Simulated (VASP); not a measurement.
Set up this calculation in VASP 6.6.1, as the native input.

| Quantity | Value |
| --- | --- |
| Task | single point |
| Functional | LDA |
| Potentials or basis | VASP PAW LDA potentials, release 64 (Pt) |
| Cutoff | 520 eV |
| k mesh | 6 × 12 × 1 |
| Occupations | gaussian, width 0.1 eV |
| Spin | no spin polarisation |
| Dipole correction | yes |
| Further INCAR settings | ALGO = Normal; EDIFF = 1e-06; NBANDS = 50 |

The structure of Pt lies in POSCAR:

```
Pt
1.0
    5.5063844044      0.0000000000      0.0000000000
   -1.3765961011      2.3843343886      0.0000000000
    0.0000000000      0.0000000000     23.7439160592
Pt
8
Direct
    0.3333333333      0.3333333333      0.3579864408
    0.8333333333      0.3333333333      0.3579864408
    0.6666666667      0.6666666667      0.4526621469
    0.1666666667      0.6666666667      0.4526621469
   -0.0000000406     -0.0000000406      0.5463221086
    0.4999999594     -0.0000000406      0.5463221086
    0.3333330100      0.3333330100      0.6411675165
    0.8333330100      0.3333330100      0.6411675165
```

The input as run:

INCAR

```
SYSTEM = Pt
PREC = Accurate
ENCUT = 520
EDIFF = 1E-6
ISMEAR = 0
SIGMA = 0.1
LREAL = .False.
LASPH = .True.
NELM = 80
ALGO = Normal
ISIF = 2
LWAVE = .False.
LCHARG = .True.
LDIPOL = .True.
IDIPOL = 3
DIPOL = 0.5 0.5 0.500
LELF = .True.
LVHAR = .True.
LVACPOTAV = .True.
NBANDS = 50
```

KPOINTS

```
Automatic mesh
0
Gamma
  6 12 1
  0 0 0
```

Potentials or basis: VASP PAW LDA potentials, release 64 (Pt).

The run is started by

```sh
$ cat potpaw_LDA.64/Pt/POTCAR > POTCAR
$ mpirun -np 1 vasp_std > vasp.out
```

It gave:

```json
{
  "Largest force": "0.053 eV/Å",
  "Band gap on the k mesh": "zero (bands 40 and 41 overlap by 1.19 eV)"
}
```

Caveat: spin-orbit coupling is left out, which moves the levels of the heavy elements.

It took 15 min on 1 thread of Intel(R) Xeon(R) Platinum 8259CL CPU @ 2.50GHz (Skylake/Cascade Lake), with other jobs on the host, peak memory 0.48 GiB.
